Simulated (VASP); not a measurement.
# ScAl2N3 (P1) in VASP: relaxation of cell and atoms with PBE

Aim: the relaxation of cell and atoms of ScAl2N3 with PBE.

Program: VASP 6.6.1. These are calculated values, not measurements. Logs are shortened: lines on timing, memory, paths and dates and some standing lists are left out, and cuts for length are marked.

## Step 1: The cell of the first run

The typed cell holds 12 atoms: a = 2.945 Å, b = 5.198 Å, c = 7.377 Å, α = 91.75°, β = 89.35°, γ = 89.24°.

## Step 2: Relaxation of cell and atoms, PBE

Input file INCAR:

```
SYSTEM = ScAl2N3
PREC = Accurate
ENCUT = 600
EDIFF = 1E-7
ISMEAR = 0
SIGMA = 0.1
LREAL = .FALSE.
LASPH = .TRUE.
NELM = 120
ALGO = Normal
ISIF = 3
LWAVE = .FALSE.
LCHARG = .FALSE.
GGA = PE
IBRION = 2
NSW = 80
EDIFFG = -0.025
GGA_COMPAT = .FALSE.
NELMIN = 4
```

Input file KPOINTS:

```
Automatic mesh
0
G
  4 4 2
  0 0 0
```

Input file POSCAR:

```
ScAl2N3
1.0
    1.4551099700     -2.5602422915     -0.0169694518
   -4.4833533702     -2.6283831680      0.0797377730
    0.1179207401      0.0202958161     -7.3759228107
Sc Al N
2 4 6
Direct
    1.0219970553      1.0086443889      1.0002685276
    0.4941994310      0.5016649562      1.0022898728
    0.9992403269      0.6687483963      0.6622953585
    0.4803180115      0.1718131247      0.6644443009
    0.4911236607      0.8317611548      0.3471759748
    1.0023077381      0.3487018101      0.3393487503
    0.4960055293      0.8270528149      0.8221094833
    1.0149911810      0.3375229040      0.8148085817
    1.0124703298      0.9852109451      0.5093885176
    0.4817574635      0.4990155796      0.5008750755
    0.9989502511      0.6640726608      0.1667128532
    0.5066390218      0.1557912646      0.1702827037
```

Potentials or basis: VASP PAW PBE potentials, release 64 (Sc_sv, Al, N).

Command:

```sh
> cat potpaw_PBE.64/Sc_sv/POTCAR potpaw_PBE.64/Al/POTCAR potpaw_PBE.64/N/POTCAR > POTCAR
> mpirun -np 1 vasp_std > vasp.out
```

OUTCAR:

```text
SYSTEM = ScAl2N3
   PREC = Accurate
   ENCUT = 600
   EDIFF = 1E-7
   ISMEAR = 0
   LREAL = .FALSE.
   LASPH = .TRUE.
   NELM = 120
   ISIF = 3
   GGA = PE
   IBRION = 2
   NSW = 80
   EDIFFG = -0.025
   NELMIN = 4

 ion  position               nearest neighbor table
   1  0.022  0.009  0.000-  12 2.05  12 2.08   7 2.10  11 2.20   8 2.22   7 2.24   2 2.93   4 2.96
                             2 2.96   2 2.98   3 3.01   6 3.02   2 3.08   5 3.08   4 3.10   5 3.15
   2  0.494  0.502  0.002-  11 2.04  11 2.10   8 2.15   7 2.18   8 2.20  12 2.21   1 2.93   1 2.96
                             1 2.98   4 2.98   6 3.00   5 3.02   6 3.04   3 3.06   3 3.06   1 3.08
   3  0.999  0.669  0.662-  10 2.02   9 2.02   7 2.03   7 2.05   8 2.09  10 2.13   6 2.86   5 2.88
                             5 2.92   4 2.93   4 2.99   4 3.01   1 3.01   4 3.02   2 3.06   2 3.06
   4  0.480  0.172  0.664-   8 1.93   9 2.04   8 2.11  10 2.12   9 2.13   7 2.17   5 2.89   3 2.93
                             6 2.96   1 2.96   2 2.98   3 2.99   6 3.01   3 3.01   3 3.02   1 3.10
   5  0.491  0.832  0.347-   9 1.98  10 2.10   9 2.11  11 2.15  11 2.15  12 2.16   3 2.88   4 2.89
                             6 2.91   6 2.91   3 2.92   2 3.02   6 3.03   1 3.08   6 3.10   1 3.15
   6  0.002  0.349  0.339-  10 2.01  10 2.06  11 2.11  12 2.15  12 2.17   9 2.30   3 2.86   5 2.91
                             5 2.91   4 2.96   2 3.00   4 3.01   1 3.02   5 3.03   2 3.04   5 3.10
   7  0.496  0.827  0.822-   3 2.03   3 2.05   1 2.10   4 2.17   2 2.18   1 2.24
   8  0.015  0.338  0.815-   4 1.93   3 2.09   4 2.11   2 2.15   2 2.20   1 2.22
   9  0.012  0.985  0.509-   5 1.98   3 2.02   4 2.04   5 2.11   4 2.13   6 2.30
  10  0.482  0.499  0.501-   6 2.01   3 2.02   6 2.06   5 2.10   4 2.12   3 2.13
  11  0.999  0.664  0.167-   2 2.04   2 2.10   6 2.11   5 2.15   5 2.15   1 2.20
  12  0.507  0.156  0.170-   1 2.05   1 2.08   6 2.15   5 2.16   6 2.17   2 2.21

  LATTYP: Found a triclinic cell.
 ALAT       =     8.8934491502
 B/A-ratio  =     0.5844319860
 C/A-ratio  =     0.3311320871
 COS(alpha) =     0.0133389439
 COS(beta)  =     0.0171422995
 COS(gamma) =     0.5591172883

  Lattice vectors:

 A1 = (   4.3654326301,   2.6080873519,   7.2961850377)
 A2 = (   4.4833533702,   2.6283831680,  -0.0797377730)
 A3 = (  -1.4551099700,   2.5602422915,   0.0169694518)

Analysis of symmetry for initial positions (statically):
=====================================================================
 Subroutine PRICEL returns:
 Original cell was already a primitive cell.

 Routine SETGRP: Setting up the symmetry group for a
 triclinic supercell.

 Subroutine GETGRP returns: Found  1 space group operations
 (whereof  1 operations were pure point group operations)
 out of a pool of  2 trial point group operations.

The static configuration has the point symmetry C_1 .

Analysis of symmetry for dynamics (positions and initial velocities):
=====================================================================
 Subroutine PRICEL returns:
 Original cell was already a primitive cell.

 Routine SETGRP: Setting up the symmetry group for a
 triclinic supercell.

 Subroutine GETGRP returns: Found  1 space group operations
 (whereof  1 operations were pure point group operations)
 out of a pool of  2 trial point group operations.

The dynamic configuration has the point symmetry C_1 .

 Subroutine INISYM returns: Found  1 space group operations
 (whereof  1 operations are pure point group operations),
 and found     1 'primitive' translations

----------------------------------------------------------------------------------------

                                     Primitive cell

  volume of cell :     112.8440

  direct lattice vectors                    reciprocal lattice vectors
     1.455109970 -2.560242291 -0.016969452     0.171786966 -0.292966022  0.001940267
    -4.483353370 -2.628383168  0.079737773    -0.167350408 -0.095093892 -0.002937136
     0.117920740  0.020295816 -7.375922811    -0.002204372 -0.000354003 -0.135612472

  length of vectors
     2.944906379  5.197616149  7.376893284     0.339622756  0.192503595  0.135630849

  position of ions in fractional coordinates (direct lattice)
     0.021997055  0.008644389  0.000268528
     0.494199431  0.501664956  0.002289873
     0.999240327  0.668748396  0.662295359
     0.480318012  0.171813125  0.664444301
     0.491123661  0.831761155  0.347175975
     0.002307738  0.348701810  0.339348750
     0.496005529  0.827052815  0.822109483
     0.014991181  0.337522904  0.814808582
     0.012470330  0.985210945  0.509388518
     0.481757464  0.499015580  0.500875075
     0.998950251  0.664072661  0.166712853
     0.506639022  0.155791265  0.170282704

  ion indices of the primitive-cell ions
   primitive index   ion index
                 1           1
                 2           2
                 3           3
                 4           4
                 5           5
                 6           6
                 7           7
                 8           8
                 9           9
                10          10
                11          11
                12          12

----------------------------------------------------------------------------------------

 KPOINTS: Automatic mesh

Automatic generation of k-mesh.
 Grid dimensions read from file:
 generate k-points for:    4    4    2

 Generating k-lattice:

  Cartesian coordinates                     Fractional coordinates (reciprocal lattice)
     0.042946741 -0.073241505  0.000485067     0.250000000 -0.000000000 -0.000000000
    -0.041837602 -0.023773473 -0.000734284     0.000000000  0.250000000 -0.000000000
    -0.001102186 -0.000177002 -0.067806236     0.000000000 -0.000000000  0.500000000

  Length of vectors
     0.084905689  0.048125899  0.067815424

  Shift w.r.t. Gamma in fractional coordinates (k-lattice)
     0.000000000  0.000000000  0.000000000

 Subroutine IBZKPT returns following result:
 ===========================================

 Found     20 irreducible k-points:

 Following reciprocal coordinates:
            Coordinates               Weight
  0.000000  0.000000  0.000000      1.000000
  0.250000 -0.000000  0.000000      2.000000
  0.500000 -0.000000  0.000000      1.000000
 -0.000000  0.250000 -0.000000      2.000000
  0.250000  0.250000  0.000000      2.000000
  0.500000  0.250000  0.000000      2.000000
[... 12 lines left out ...]
  0.250000  0.500000  0.500000      2.000000
  0.500000  0.500000  0.500000      1.000000
   k-points           NKPTS =     20   k-points in BZ     NKDIM =     20   number of bands    NBANDS=     39
   number of dos      NEDOS =    301   number of ions     NIONS =     12
   total plane-waves  NPLWV =  60480
   dimension x,y,z NGX =    24 NGY =   42 NGZ =   60
   dimension x,y,z NGXF=    48 NGYF=   84 NGZF=  120
   ions per type =               2   4   6
   NGX,Y,Z   is equivalent  to a cutoff of  13.55, 13.43, 13.52 a.u.
   NGXF,Y,Z  is equivalent  to a cutoff of  27.10, 26.87, 27.04 a.u.
 SYSTEM =  ScAl2N3
   PREC   = accura    normal or accurate (medium, high low for compatibility)
   ISTART =      0    job   : 0-new  1-cont  2-samecut
   ICHARG =      2    charge: 1-file 2-atom 10-const
   ISPIN  =      1    spin polarized calculation?
   LNONCOLLINEAR =      F non collinear calculations
   LSORBIT =      F    spin-orbit coupling
   LASPH  =      T    aspherical Exc in radial PAW
   ENCUT  =  600.0 eV  44.10 Ry    6.64 a.u.   5.88 10.38 14.73*2*pi/ulx,y,z
   NELM   =    120;   NELMIN=  4; NELMDL= -5     # of ELM steps
   EDIFF  = 0.1E-06   stopping-criterion for ELM
   LREAL  =      F    real-space projection
   EDIFFG = -.3E-01   stopping-criterion for IOM
   NSW    =     80    number of steps for IOM
   IBRION =      2    ionic relax: 0-MD 1-quasi-New 2-CG
   NFREE  =      1    steps in history (QN), initial steepest desc. (CG)
   ISIF   =      3    stress and relaxation
   ISYM   =      2    0-nonsym 1-usesym 2-fastsym
   POTIM  = 0.5000    time-step for ionic-motion
   TEBEG  =    0.0;   TEEND  =   0.0 temperature during run
   PSTRESS=    0.0 pullay stress
   NELECT =      64.0000    total number of electrons
   NUPDOWN=      -1.0000    fix difference up-down
   EMIN   =  10.00;   EMAX   =-10.00  energy-range for DOS
   EFERMI =   0.00;   METHOD = LEGACY
   ISMEAR =     0;   SIGMA  =   0.10  broadening in eV -4-tet -1-fermi 0-gaus
   EFERMI_NEDOS =   21; number of points for ismear=-14 and -15
   IALGO  =     38    algorithm
   IMIX   =      4    mixing-type and parameters
     AMIX     =   0.40;   BMIX     =  1.00
     AMIX_MAG =   1.60;   BMIX_MAG =  1.00
  volume/ion in A,a.u.               =       9.40        63.46
  Fermi-wavevector in a.u.,A,eV,Ry     =   1.355112  2.560791 24.984779  1.836329
  Thomas-Fermi vector in A             =   2.482227
   LORBIT       =      0    0 simple, 1 ext, 2 COOP (PROOUT), +10 PAW based schemes
   GGA     = PE    functional components
   LHFCALC =     F    Hartree Fock is set to
   AEXX    =    0.0000 exact exchange contribution
   IVDW    =     0    specifies the selected vdW correction
   LEPSILON=     F    determine dielectric tensor
   LRPA    =     F    only Hartree local field effects (RPA)
 conjugate gradient relaxation of ions
 non-spin polarized calculation
 Gauss-broadening in eV      SIGMA  =   0.10
  energy-cutoff  :      600.00
  volume of cell :      112.84
 maximum number of plane-waves:      3796
   NGX = 11   NGY = 21   NGZ = 29

--------------------------------------- Ionic step        1  -------------------------------------------

 number of electron      63.9999996 magnetization

 Free energy of the ion-electron system (eV)
  ---------------------------------------------------
  ext. energy  EPLUGINS =         0.00000000
  ---------------------------------------------------
  free energy    TOTEN  =       -93.13472285 eV

  energy without entropy =      -93.13472285  energy(sigma->0) =      -93.13472285

------------------------ aborting loop because EDIFF is reached ----------------------------------------

  FORCE on cell =-STRESS in cart. coord.  units (eV):
  Direction    XX          YY          ZZ          XY          YZ          ZX
  --------------------------------------------------------------------------------------
  -------------------------------------------------------------------------------------
  Total        6.4287791      5.9677573     -0.6613378     -2.9419458      0.5959747      3.2395697
  in kB       91.2768221     84.7311617     -9.3897788    -41.7702115      8.4617436     45.9959224
  external PRESSURE =      55.5394017 kB  Pullay stress =       0.0000000 kB
[... 119 lines left out ...]
  FREE ENERGIE OF THE ION-ELECTRON SYSTEM (eV)
  ---------------------------------------------------
  free  energy   TOTEN  =       -93.7226514424 eV

  energy  without entropy=      -93.7226514424  energy(sigma->0) =      -93.72265144

[... ionic steps 4 to 13 ...]

--------------------------------------- Ionic step       14  -------------------------------------------

 number of electron      64.0000003 magnetization

------------------------ aborting loop because EDIFF is reached ----------------------------------------

  FORCE on cell =-STRESS in cart. coord.  units (eV):
  Direction    XX          YY          ZZ          XY          YZ          ZX
  --------------------------------------------------------------------------------------
  -------------------------------------------------------------------------------------
  Total        0.0729943      0.0837818      0.0312141     -0.0168022      0.0059453      0.0012275
  in kB        1.0282886      1.1802549      0.4397213     -0.2366970      0.0837529      0.0172918
  external PRESSURE =       0.8827549 kB  Pullay stress =       0.0000000 kB
[... 77 lines left out ...]
  energy  without entropy=      -93.8974491485  energy(sigma->0) =      -93.89744915

--------------------------------------- Ionic step       16  -------------------------------------------

 number of electron      64.0000003 magnetization

 Free energy of the ion-electron system (eV)
  ---------------------------------------------------
  ext. energy  EPLUGINS =         0.00000000
  ---------------------------------------------------
  free energy    TOTEN  =       -93.89754948 eV

  energy without entropy =      -93.89754948  energy(sigma->0) =      -93.89754948

 E-fermi :   8.7131     XC(G=0): -12.0670

 val. band max:        8.1959306435   @ k =   0.0000   0.0000   0.0000
 cond. band min:       9.2224568212   @ k =   0.5000   0.5000   0.0000
 fundamental gap:      1.0265261777
 Fermi energy:         8.7130550170

 k-point     1 :       0.0000    0.0000    0.0000
  band No.  band energies     occupation
      1     -40.1261      2.00000
      2     -39.9999      2.00000
      3     -19.2767      2.00000
      4     -18.9598      2.00000
      5     -18.7228      2.00000
      6     -18.6193      2.00000
[... 868 lines left out ...]
  FREE ENERGIE OF THE ION-ELECTRON SYSTEM (eV)
  ---------------------------------------------------
  free  energy   TOTEN  =       -93.8975494828 eV

  energy  without entropy=      -93.8975494828  energy(sigma->0) =      -93.89754948

 reached required accuracy - stopping structural energy minimisation
```

Wall time 30 min (1 thread of Oxide Virtual Turin-like, shared host); peak memory 0.26 GiB.

Results:

```yaml
Free_energy: -93.8975 eV
Relaxed_volume: 9.48 Å³/atom
Relaxed_cell: a = 3.002 Å, b = 5.186 Å, c = 7.308 Å, α = 89.94°, β = 90.00°, γ = 90.00°
Space_group_after_relaxing_to_0.1_Å: P-3m1 (No. 164)
Energy_gained_by_relaxing: 63.6 meV/atom
Ionic_steps: 16
Pressure_after_relaxing: 0.0 GPa
Largest_force_after_relaxing: 0.014 eV/Å
Band_gap_on_the_k_mesh: 1.03 eV
```

Forces in eV/Å, atoms in the order of the input:
```
Sc   0.002  0.007  0.003
Sc   0.008  0.007  0.009
Al   0.003 -0.001 -0.008
Al  -0.007 -0.008 -0.002
Al   0.002 -0.001  0.003
Al  -0.002 -0.001  0.004
N   -0.007 -0.007 -0.001
N   -0.008  0.007  0.003
N    0.006 -0.002  0.000
N    0.002 -0.001 -0.004
N    0.000  0.002 -0.001
N    0.000 -0.002 -0.005
```

Step by step:
```
step  energy change (eV)  largest force (eV/Å)  pressure (GPa)  volume (Å³)
   1              0.0000                2.9371            5.55       112.84
   2             -0.4299                1.9201           -7.46       118.19
   3             -0.5879                1.0279           -3.82       116.27
   4             -0.7300                0.3518            0.86       113.46
   5             -0.7303                0.3456            1.11       113.33
   6             -0.7514                0.2248           -0.28       113.94
   7             -0.7517                0.2452           -0.45       114.01
   8             -0.7592                0.1084           -0.03       113.79
   9             -0.7595                0.1225            0.07       113.74
  10             -0.7618                0.0677            0.11       113.73
  11             -0.7618                0.0677            0.11       113.73
  12             -0.7624                0.0283           -0.10       113.83
  13             -0.7625                0.0333           -0.20       113.88
  14             -0.7627                0.0280            0.09       113.73
  15             -0.7627                0.0272            0.07       113.74
  16             -0.7628                0.0135            0.00       113.78
```

Final structure:
```xyz
12
Lattice="1.5009 -2.5997 0.0001 -4.4915 -2.5932 -0.0030 -0.0025 -0.0018 -7.3081" Properties=species:S:1:pos:R:3 pbc="T T T"
Sc   -0.0030   -0.0035   -7.3080
Sc   -1.4960   -2.5981   -0.0021
Al   -1.4954   -4.3293   -4.8269
Al    0.0004   -1.7326   -4.8262
Al   -2.9930   -3.4608   -2.4851
Al    0.0036   -3.4640   -2.4838
N    -2.9955   -3.4628   -5.9619
N    -1.4999   -0.8677   -5.9612
N     1.4989   -2.5997   -3.6539
N    -1.4967   -2.5969   -3.6550
N    -2.9932   -1.7288   -1.3503
N     0.0031   -1.7314   -1.3483
```

Levels at points of the mesh, in eV from the valence-band top:
```tsv
k point	band 30	band 31	band 32	band 33	band 34	band 35
(0.00, 0.00, 0.00)	-0.28	-0.28	0.00	1.03	2.68	3.35
(0.50, 0.00, 0.00)	-2.21	-1.29	-1.29	3.02	3.02	3.42
(0.00, 0.50, 0.00)	-1.08	-0.87	-0.87	2.29	2.30	3.96
(0.50, 0.50, 0.00)	-1.44	-1.07	-1.07	1.03	1.03	4.39
(0.00, 0.00, 0.50)	-0.85	-0.54	-0.53	1.53	3.14	3.39
(0.50, 0.00, 0.50)	-2.04	-1.21	-1.21	3.20	3.20	3.47
(0.00, 0.50, 0.50)	-1.32	-1.12	-1.12	2.06	2.06	3.96
(0.50, 0.50, 0.50)	-1.74	-1.62	-1.62	1.53	1.53	4.86
```

Caveat: the k points lie up to 0.52 Å⁻¹ apart in the final cell.
